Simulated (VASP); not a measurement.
Set up this calculation in VASP 6.6.1, as the native input.

```yaml
Task: single point
Functional: LDA
Potentials_or_basis: VASP PAW LDA potentials, release 64 (S, Pt)
Cutoff: 400 eV
k_mesh: 12 × 12 × 1
Occupations: gaussian, width 0.03 eV
Spin: no spin polarisation
Dipole_correction: yes
Further_INCAR_settings: ALGO = Normal; EDIFF = 1e-06; NBANDS = 18; NELMDL = -8
```

The structure of PtS2 lies in POSCAR:

```
PtS2
1.0
    3.5600000000      0.0000000000      0.0000000000
   -1.7800000000      3.0830504375      0.0000000000
    0.0000000000      0.0000000000     16.4600000000
S Pt
2 1
Direct
    0.3333330000      0.6666670000      0.4252733900
    0.6666670000      0.3333330000      0.5747266100
    0.0000000000      0.0000000000      0.5000000000
```

One way to write it, as run:

INCAR

```
SYSTEM = PtS2
PREC     = Accurate       ! precision mode
ENCUT    = 400            ! plane-wave cutoff, eV
EDIFF    = 1E-6           ! SCF threshold, eV
ISMEAR   = 0              ! smearing method
SIGMA    = 0.03           ! smearing width, eV
LREAL    = .FALSE.        ! projectors in reciprocal space
LASPH    = .TRUE.         ! aspherical terms in the spheres
NELM     = 120            ! most SCF steps
ALGO     = Normal         ! electronic algorithm
ISIF     = 2              ! what is computed and relaxed
LWAVE    = .FALSE.        ! write WAVECAR
LCHARG   = .TRUE.         ! write CHGCAR
LDIPOL   = .TRUE.       
IDIPOL   = 3            
DIPOL    = 0.5 0.5 0.500
LELF     = .TRUE.         ! ELF
LVHAR    = .TRUE.       
LVACPOTAV= .TRUE.       
NBANDS   = 18             ! bands
GGA_COMPAT= .FALSE.      
NELMDL   = -8
```

KPOINTS

```
regular mesh
0
G
  12 12 1
  0 0 0
```

Potentials or basis: VASP PAW LDA potentials, release 64 (S, Pt).

Command:

```sh
$ cat potpaw_LDA.64/S/POTCAR potpaw_LDA.64/Pt/POTCAR > POTCAR
$ mpirun -np 1 vasp_std > vasp.out
```

Results of the run:

The largest force is 0.580 eV/Å and the band gap on the k mesh is 1.70 eV (least direct gap 1.86 eV).

Caveat: spin-orbit coupling is left out, which moves the levels of the heavy elements.

It took 78 s on 1 thread of Intel(R) Xeon(R) Processor (Emerald Rapids), with other jobs on the host, peak memory 0.21 GiB.
